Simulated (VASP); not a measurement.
A run of VASP 6.6.1 is set up as follows.

File INCAR:

```
PREC = Accurate ; ENCUT = 500
EDIFF = 1E-6 ; ISMEAR = 0
SIGMA = 0.1 ; LREAL = False
LASPH = True ; NELM = 120
ALGO = Normal ; ISIF = 2
LWAVE = False ; LCHARG = False
GGA = PE ; NBANDS = 17
GGA_COMPAT = False
```

File KPOINTS:

```
Automatic mesh
0
Gamma
  12 12 12
```

Contents of POSCAR:

```
ScH5
1.0
    0.0000000000      2.5541657340      2.5541657340
    2.5541657340      0.0000000000      2.5541657340
    2.5541657340      2.5541657340      0.0000000000
Sc H
1 5
Direct
    0.0000000000      0.0000000000      0.0000000000
    0.7500000000      0.7500000000      0.7500000000
    0.3776068576      0.3776068576      0.8671794271
    0.3776068576      0.8671794271      0.3776068576
    0.8671794271      0.3776068576      0.3776068576
    0.3776068576      0.3776068576      0.3776068576
```

Potentials or basis: VASP PAW PBE potentials, release 64 (Sc_sv, H).

The run is started by

```sh
$ cat potpaw_PBE.64/Sc_sv/POTCAR potpaw_PBE.64/H/POTCAR > POTCAR
$ mpirun -np 1 vasp_std > vasp.out
```

(1) What does it give for the pressure?

(2) Predict the band gap on the k mesh.

Results:

(1) -0.1 GPa.

(2) zero (bands 8 and 9 overlap by 0.39 eV).

The PBE single point behind this (6 atoms in its input) took 41 s of wall time on one MPI rank of Intel Xeon 8481C. The host was shared, so the time is rough.
